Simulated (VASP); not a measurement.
# CaF2 (Fm-3m) in VASP: a series of runs

The runs below take CaF2 through single point, with AM05.

Program: VASP 6.6.1. These are calculated values, not measurements. Logs are shortened: lines on timing, memory, paths and dates and some standing lists are left out, and cuts for length are marked.

## 1. The cell of the first run

It takes space group Fm-3m (No. 225, cubic). Conventional cell: a = 5.462 Å, b = 5.462 Å, c = 5.462 Å, α = 90.00°, β = 90.00°, γ = 90.00°. Ca (site symmetry m-3m) has 8 F at 2.37 Å within 3.1 Å. F (site symmetry -43m) has 4 Ca at 2.37 Å and 6 F at 2.73 Å within 3.1 Å.

## 2. Single point, AM05

POSCAR reads:

```
CaF2
1.0
    0.0000000000      2.7310000000      2.7310000000
    2.7310000000      0.0000000000      2.7310000000
    2.7310000000      2.7310000000      0.0000000000
Ca F
1 2
Direct
    0.0000000000      0.0000000000      0.0000000000
    0.7500000000      0.7500000000      0.7500000000
    0.2500000000      0.2500000000      0.2500000000
```

INCAR.step1 reads:

```
SYSTEM = CaF2
ALGO = Normal
EDIFF = 1E-6
EFERMI = MIDGAP
ENCUT = 460
GGA = AM
GGA_COMPAT = .False.
ISMEAR = 0
LASPH = .True.
LCHARG = .True.
LREAL = .False.
LWAVE = .False.
NBANDS = 30
NELM = 120
PREC = Accurate
SIGMA = 0.03
```

KPOINTS.step1 reads:

```
k-points
0
Gamma
  7 7 7
```

INCAR.step2 reads:

```
SYSTEM = CaF2
ALGO = Normal
EDIFF = 1E-6
EFERMI = MIDGAP
EMAX = 10.6495
EMIN = -14.3505
ENCUT = 460
GGA = AM
GGA_COMPAT = .False.
ICHARG = 11
ISMEAR = -5
LASPH = .True.
LCHARG = .False.
LORBIT = 11
LREAL = .False.
LWAVE = .False.
NBANDS = 30
NEDOS = 2001
NELM = 120
PREC = Accurate
```

KPOINTS.step2 reads:

```
Automatic mesh
0
Gamma
  12 12 12
  0 0 0
```

Potentials or basis: VASP PAW PBE potentials, release 64 (Ca_sv, F).

Started as:

```sh
$ cat potpaw_PBE.64/Ca_sv/POTCAR potpaw_PBE.64/F/POTCAR > POTCAR
$ cp INCAR.step1 INCAR
$ cp KPOINTS.step1 KPOINTS
$ mpirun -np 1 vasp_std > vasp.out
$ cp INCAR.step2 INCAR
$ cp KPOINTS.step2 KPOINTS
$ mpirun -np 1 vasp_std > vasp.out
```

OUTCAR:

```text
SYSTEM = CaF2
   EDIFF = 1E-6
   EFERMI = MIDGAP
   EMIN = -14.3505
   ENCUT = 460
   GGA = AM
   ICHARG = 11
   ISMEAR = -5
   LASPH = .True.
   LORBIT = 11
   LREAL = .False.
   NELM = 120
   PREC = Accurate

 Found     72 irreducible k-points:

 Following reciprocal coordinates:
            Coordinates               Weight
  0.000000  0.000000  0.000000      1.000000
  0.083333  0.000000  0.000000      8.000000
  0.166667  0.000000  0.000000      8.000000
  0.250000  0.000000  0.000000      8.000000
  0.333333  0.000000  0.000000      8.000000
  0.416667  0.000000  0.000000      8.000000
   k-points           NKPTS =     72   k-points in BZ     NKDIM =     72   number of bands    NBANDS=     30
   number of dos      NEDOS =   2001   number of ions     NIONS =      3
   total plane-waves  NPLWV =  21952
   dimension x,y,z NGX =    28 NGY =   28 NGZ =   28
   dimension x,y,z NGXF=    56 NGYF=   56 NGZF=   56
   ions per type =               1   2
   NGX,Y,Z   is equivalent  to a cutoff of  12.05, 12.05, 12.05 a.u.
   NGXF,Y,Z  is equivalent  to a cutoff of  24.10, 24.10, 24.10 a.u.
 SYSTEM =  CaF2
   PREC   = accura    normal or accurate (medium, high low for compatibility)
   ISTART =      0    job   : 0-new  1-cont  2-samecut
   ICHARG =     11    charge: 1-file 2-atom 10-const
   ISPIN  =      1    spin polarized calculation?
   LNONCOLLINEAR =      F non collinear calculations
   LSORBIT =      F    spin-orbit coupling
   LASPH  =      T    aspherical Exc in radial PAW
   ENCUT  =  460.0 eV  33.81 Ry    5.81 a.u.   6.75  6.75  6.75*2*pi/ulx,y,z
   NELM   =    120;   NELMIN=  2; NELMDL=  0     # of ELM steps
   EDIFF  = 0.1E-05   stopping-criterion for ELM
   LREAL  =      F    real-space projection
[... 7 lines left out ...]
   TEBEG  =    0.0;   TEEND  =   0.0 temperature during run

   SCALEE = 1.0000    scale energy and forces
   PSTRESS=    0.0 pullay stress
   NELECT =      24.0000    total number of electrons
   NUPDOWN=      -1.0000    fix difference up-down
   EMIN   = -14.35;   EMAX   = 10.65  energy-range for DOS
   EFERMI =   0.00;   METHOD = MIDGAP
   ISMEAR =    -5;   SIGMA  =   0.20  broadening in eV -4-tet -1-fermi 0-gaus
   EFERMI_NEDOS =   21; number of points for ismear=-14 and -15
   IALGO  =     38    algorithm
   IMIX   =      4    mixing-type and parameters
     AMIX     =   0.40;   BMIX     =  1.00
     AMIX_MAG =   1.60;   BMIX_MAG =  1.00
  volume/ion in A,a.u.               =      13.58        91.64
  Fermi-wavevector in a.u.,A,eV,Ry     =   1.372398  2.593457 25.626266  1.883477
  Thomas-Fermi vector in A             =   2.498009
   LORBIT       =     11    0 simple, 1 ext, 2 COOP (PROOUT), +10 PAW based schemes
   GGA     = AM    functional components
   LHFCALC =     F    Hartree Fock is set to
   AEXX    =    0.0000 exact exchange contribution
   IVDW    =     0    specifies the selected vdW correction
   LEPSILON=     F    determine dielectric tensor
   LRPA    =     F    only Hartree local field effects (RPA)

   CSHIFT  =0.1000    complex shift for real part using Kramers Kronig

   OMEGAMAX=  -1.0    maximum frequency
 non-spin polarized calculation
 Fermi weights with tetrahedron method with Bloechl corrections
  energy-cutoff  :      460.00
  volume of cell :       40.74
 maximum number of plane-waves:       941

 number of electron      23.9999963 magnetization

 Free energy of the ion-electron system (eV)
  ---------------------------------------------------
  ext. energy  EPLUGINS =         0.00000000
  ---------------------------------------------------
  free energy    TOTEN  =       -17.41057159 eV

  energy without entropy =      -17.41057159  energy(sigma->0) =      -17.41057159

 E-fermi :   2.6651     XC(G=0):  -9.6871

 val. band max:       -1.0017683619   @ k =   0.5000   0.5000   0.0000
 cond. band min:       6.3319958550   @ k =   0.0000   0.0000   0.0000
 fundamental gap:      7.3337642169
 Fermi energy:         2.6651137465

 k-point     1 :       0.0000    0.0000    0.0000
  band No.  band energies     occupation
      1     -36.7979      2.00000
      2     -20.7402      2.00000
      3     -19.9496      2.00000
      4     -17.8690      2.00000
      5     -17.8690      2.00000
      6     -17.8690      2.00000
[... 16 lines left out ...]
     23      22.5666      0.00000
     24      22.5666      0.00000

 k-point     2 :       0.0833    0.0000    0.0000
  band No.  band energies     occupation
      1     -36.7955      2.00000
      2     -20.7610      2.00000
      3     -19.9639      2.00000
      4     -17.8718      2.00000
      5     -17.8718      2.00000
      6     -17.8356      2.00000
[... 16 lines left out ...]
     23      22.3317      0.00000
     24      22.3317      0.00000

 k-point     3 :       0.1667    0.0000    0.0000
  band No.  band energies     occupation
      1     -36.7892      2.00000
      2     -20.8093      2.00000
      3     -20.0215      2.00000
      4     -17.8797      2.00000
      5     -17.8797      2.00000
      6     -17.7425      2.00000
[... 16 lines left out ...]
     23      21.7756      0.00000
     24      22.7075      0.00000

 k-point     4 :       0.2500    0.0000    0.0000
  band No.  band energies     occupation
      1     -36.7805      2.00000
      2     -20.8567      2.00000
      3     -20.1199      2.00000
      4     -17.8905      2.00000
      5     -17.8905      2.00000
      6     -17.6115      2.00000
[... 16 lines left out ...]
     23      21.1483      0.00000
     24      22.1951      0.00000

 k-point     5 :       0.3333    0.0000    0.0000
  band No.  band energies     occupation
      1     -36.7718      2.00000
      2     -20.8842      2.00000
      3     -20.2393      2.00000
      4     -17.9012      2.00000
      5     -17.9012      2.00000
      6     -17.4779      2.00000
[... 16 lines left out ...]
     23      20.6110      0.00000
     24      21.3044      0.00000

 k-point     6 :       0.4167    0.0000    0.0000
  band No.  band energies     occupation
      1     -36.7654      2.00000
      2     -20.8866      2.00000
      3     -20.3416      2.00000
      4     -17.9090      2.00000
      5     -17.9090      2.00000
      6     -17.3793      2.00000
[... 16 lines left out ...]
     23      20.2513      0.00000
     24      20.5543      0.00000

 [... further k-points ...]

 [bands above 24 left out]

------------------------ aborting loop because EDIFF is reached ----------------------------------------

  FORCE on cell =-STRESS in cart. coord.  units (eV):
  Direction    XX          YY          ZZ          XY          YZ          ZX
  --------------------------------------------------------------------------------------
  -------------------------------------------------------------------------------------
  Total       -0.4558648     -0.4558648     -0.4558648     -0.0000000      0.0000000      0.0000000
  in kB      -17.9288139    -17.9288139    -17.9288139     -0.0000000      0.0000000      0.0000000
  external PRESSURE =     -17.9288139 kB  Pullay stress =       0.0000000 kB

 VOLUME and BASIS-vectors are now :
 -----------------------------------------------------------------------------
  energy-cutoff  :      460.00
  volume of cell :       40.74
      direct lattice vectors                 reciprocal lattice vectors
     0.000000000  2.731000000  2.731000000    -0.183083120  0.183083120  0.183083120
     2.731000000  0.000000000  2.731000000     0.183083120 -0.183083120  0.183083120
     2.731000000  2.731000000  0.000000000     0.183083120  0.183083120 -0.183083120

 POSITION                                       TOTAL-FORCE (eV/Angst)
 -----------------------------------------------------------------------------------
      0.00000      0.00000      0.00000        -0.000000      0.000000      0.000000
      4.09650      4.09650      4.09650        -0.000000     -0.000000     -0.000000
      1.36550      1.36550      1.36550         0.000000      0.000000      0.000000
 -----------------------------------------------------------------------------------
    total drift:                                0.000000      0.000000      0.000000

  FREE ENERGIE OF THE ION-ELECTRON SYSTEM (eV)
  ---------------------------------------------------
  free  energy   TOTEN  =       -17.4105715897 eV

  energy  without entropy=      -17.4105715897  energy(sigma->0) =      -17.41057159

 total charge

# of ion       s       p       d       tot
------------------------------------------
    1        2.021   5.869   0.219   8.110
    2        1.743   4.385   0.000   6.128
    3        1.743   4.385   0.000   6.128
--------------------------------------------------
tot          5.508  14.639   0.219  20.366
```

OUTCAR.step1:

```text
SYSTEM = CaF2
   EDIFF = 1E-6
   EFERMI = MIDGAP
   ENCUT = 460
   GGA = AM
   ISMEAR = 0
   LASPH = .True.
   LREAL = .False.
[... 279 lines left out ...]
      0.00000      0.00000      0.00000         0.000000      0.000000     -0.000000
      4.09650      4.09650      4.09650         0.000000      0.000000      0.000000
      1.36550      1.36550      1.36550        -0.000000     -0.000000     -0.000000
 -----------------------------------------------------------------------------------
    total drift:                                0.000000      0.000000      0.000000

  FREE ENERGIE OF THE ION-ELECTRON SYSTEM (eV)
  ---------------------------------------------------
  free  energy   TOTEN  =       -17.4102352524 eV

  energy  without entropy=      -17.4102352524  energy(sigma->0) =      -17.41023525
```

OSZICAR.step1:

```text
N       E                     dE             d eps       ncg     rms          rms(c)
DAV:   1     0.180823586551E+03    0.18082E+03   -0.11393E+04  1200   0.739E+02
DAV:   2    -0.101514032977E+02   -0.19097E+03   -0.18208E+03  1344   0.240E+02
DAV:   3    -0.182737906295E+02   -0.81224E+01   -0.80577E+01  1486   0.490E+01
DAV:   4    -0.184167337330E+02   -0.14294E+00   -0.14284E+00  1368   0.615E+00
DAV:   5    -0.184190098050E+02   -0.22761E-02   -0.22760E-02  1376   0.733E-01    0.734E+00
DAV:   6    -0.173726572829E+02    0.10464E+01   -0.24325E+00  1346   0.910E+00    0.300E+00
DAV:   7    -0.173773410925E+02   -0.46838E-02   -0.94360E-02  1430   0.203E+00    0.173E+00
DAV:   8    -0.174063696886E+02   -0.29029E-01   -0.42788E-02  1474   0.144E+00    0.255E-01
DAV:   9    -0.174084414415E+02   -0.20718E-02   -0.36598E-03  1374   0.351E-01    0.118E-01
DAV:  10    -0.174102172370E+02   -0.17758E-02   -0.17141E-03  1286   0.225E-01    0.244E-02
DAV:  11    -0.174102243813E+02   -0.71443E-05   -0.41194E-05  1424   0.444E-02    0.652E-03
DAV:  12    -0.174102353778E+02   -0.10996E-04   -0.15818E-05  1308   0.204E-02    0.226E-03
DAV:  13    -0.174102352524E+02    0.12538E-06   -0.58699E-07  1256   0.481E-03
   1 F= -.17410235E+02 E0= -.17410235E+02  d E =0.000000E+00
```

Wall time 48 s (1 thread of Intel Xeon Platinum 8259CL at 2.50GHz (Skylake/Cascade Lake), shared host); peak memory 0.19 GiB.

Results:

- Band gap on the k mesh: 7.33 eV (least direct gap 7.59 eV)
- Valence electrons inside the program's atomic spheres: Ca 8.11; F 6.13

Caveat: the cutoff is under 1.25 times the usual one of these potentials, so pressure, stress and relaxed cells hold a basis-set (Pulay) error; the PAW data sets were made with another functional, which shifts forces and pressure a little.

## 3. Single point, AM05

POSCAR is that of step 2.

Edit INCAR.step1 of step 2 so:

```diff
@@ -4,3 +4,3 @@
 EFERMI = MIDGAP
-ENCUT = 460
+ENCUT = 640
 GGA = AM
```

KPOINTS.step1 is that of step 2.

Edit INCAR.step2 of step 2 so:

```diff
@@ -4,5 +4,5 @@
 EFERMI = MIDGAP
-EMAX = 10.6495
-EMIN = -14.3505
-ENCUT = 460
+EMAX = 10.6493
+EMIN = -14.3507
+ENCUT = 640
 GGA = AM
@@ -17,3 +17,3 @@
 NBANDS = 30
-NEDOS = 2001
+NEDOS = 4001
 NELM = 120
```

KPOINTS.step2 reads:

```
Automatic mesh
0
Gamma
  20 20 20
  0 0 0
```

Potentials or basis: VASP PAW PBE potentials, release 64 (Ca_sv, F).

Started as:

```sh
$ cat potpaw_PBE.64/Ca_sv/POTCAR potpaw_PBE.64/F/POTCAR > POTCAR
$ cp INCAR.step1 INCAR
$ cp KPOINTS.step1 KPOINTS
$ mpirun -np 1 vasp_std > vasp.out
$ cp INCAR.step2 INCAR
$ cp KPOINTS.step2 KPOINTS
$ mpirun -np 1 vasp_std > vasp.out
```

OUTCAR:

```text
SYSTEM = CaF2
   EDIFF = 1E-6
   EFERMI = MIDGAP
   EMIN = -14.3507
   ENCUT = 640
   GGA = AM
   ICHARG = 11
   ISMEAR = -5
   LASPH = .True.
   LORBIT = 11
   LREAL = .False.
   NELM = 120
   PREC = Accurate

 ion  position               nearest neighbor table
   1  0.000  0.000  0.000-   2 2.37   2 2.37   2 2.37   2 2.37   3 2.37   3 2.37   3 2.37   3 2.37

   2  0.750  0.750  0.750-   1 2.37   1 2.37   1 2.37   1 2.37
   3  0.250  0.250  0.250-   1 2.37   1 2.37   1 2.37   1 2.37

  LATTYP: Found a face centered cubic cell.
 ALAT       =     5.4620000000

  Lattice vectors:

 A1 = (   0.0000000000,   2.7310000000,   2.7310000000)
 A2 = (   2.7310000000,   0.0000000000,   2.7310000000)
 A3 = (   2.7310000000,   2.7310000000,   0.0000000000)

Analysis of symmetry for initial positions (statically):
=====================================================================
 Subroutine PRICEL returns:
 Original cell was already a primitive cell.

 Routine SETGRP: Setting up the symmetry group for a
 face centered cubic supercell.

 Subroutine GETGRP returns: Found 48 space group operations
 (whereof 48 operations were pure point group operations)
[... 184 lines left out ...]
      3     -19.9512      2.00000
      4     -17.8701      2.00000
      5     -17.8701      2.00000
      6     -17.8701      2.00000
[... 637 lines left out ...]
     23      20.3024      0.00000
     24      21.3723      0.00000

 [... further k-points ...]

 [bands above 24 left out]

------------------------ aborting loop because EDIFF is reached ----------------------------------------

  FORCE on cell =-STRESS in cart. coord.  units (eV):
  Direction    XX          YY          ZZ          XY          YZ          ZX
  --------------------------------------------------------------------------------------
  -------------------------------------------------------------------------------------
  Total       -0.0991780     -0.0991780     -0.0991780     -0.0000000      0.0000000     -0.0000000
  in kB       -3.9005950     -3.9005950     -3.9005950     -0.0000000      0.0000000     -0.0000000
  external PRESSURE =      -3.9005950 kB  Pullay stress =       0.0000000 kB

 VOLUME and BASIS-vectors are now :
 -----------------------------------------------------------------------------
  energy-cutoff  :      640.00
  volume of cell :       40.74
      direct lattice vectors                 reciprocal lattice vectors
     0.000000000  2.731000000  2.731000000    -0.183083120  0.183083120  0.183083120
     2.731000000  0.000000000  2.731000000     0.183083120 -0.183083120  0.183083120
     2.731000000  2.731000000  0.000000000     0.183083120  0.183083120 -0.183083120

 POSITION                                       TOTAL-FORCE (eV/Angst)
 -----------------------------------------------------------------------------------
      0.00000      0.00000      0.00000        -0.000000     -0.000000     -0.000000
      4.09650      4.09650      4.09650         0.000000      0.000000      0.000000
      1.36550      1.36550      1.36550        -0.000000      0.000000     -0.000000
 -----------------------------------------------------------------------------------
    total drift:                                0.000000     -0.000000      0.000000

  FREE ENERGIE OF THE ION-ELECTRON SYSTEM (eV)
  ---------------------------------------------------
  free  energy   TOTEN  =       -17.4123895494 eV

  energy  without entropy=      -17.4123895494  energy(sigma->0) =      -17.41238955

 total charge

# of ion       s       p       d       tot
------------------------------------------
    1        2.021   5.869   0.219   8.110
    2        1.727   4.385   0.000   6.112
    3        1.727   4.385   0.000   6.112
--------------------------------------------------
tot          5.475  14.639   0.219  20.334
```

It took 3.2 min on 1 thread of Intel Xeon Platinum 8259CL at 2.50GHz (Skylake/Cascade Lake), shared host; peak memory 0.43 GiB.

Results:

| Property | Result |
| --- | --- |
| Band gap on the k mesh | 7.33 eV (least direct gap 7.59 eV) |
| Valence electrons inside the program's atomic spheres | Ca 8.11; F 6.11 |

Caveat: the PAW data sets were made with another functional, which shifts forces and pressure a little. A k mesh can miss the band edges.
